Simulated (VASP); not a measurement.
# I: single point with r2SCAN

Crystal: I.

```
I
1.0
     0.00000    2.36560    3.90984
     2.19225    0.00000    3.90984
     2.19225    2.36560    0.00000
I
1
Cartesian
  0.0000 0.0000 0.0000
```

```json
{"Program": "VASP 6.6.1", "Task": "single point", "Functional": "r2SCAN", "Potentials or basis": "VASP PAW PBE potentials, release 64 (I)", "Cutoff": "520 eV", "k mesh": "9 × 9 × 9", "Occupations": "fermi-dirac, width 0.05 eV", "Spin": "non-collinear spin, zero start, spin-orbit coupling", "Starting moments": "[[0.0, 0.0, 0.0]] μB"}
```

```json
{
  "Pressure": "0.4 GPa",
  "Net moment": "0.00 μB per cell",
  "Valence electrons inside the program's atomic spheres": "I 4.22"
}
```

Stress tensor (GPa, compression positive):
```
 0.46  0.00  0.00
 0.00  0.80  0.00
 0.00  0.00 -0.04
```

Moments on the atoms (μB; x, y, z):
```
I   0.00 0.00 0.00
```

Wall time 45 min on 1 thread of Oxide Virtual Turin-like Processor (shared host), peak memory 0.38 GiB.

Caveat: the PAW data sets were made with another functional, which shifts forces and pressure a little.
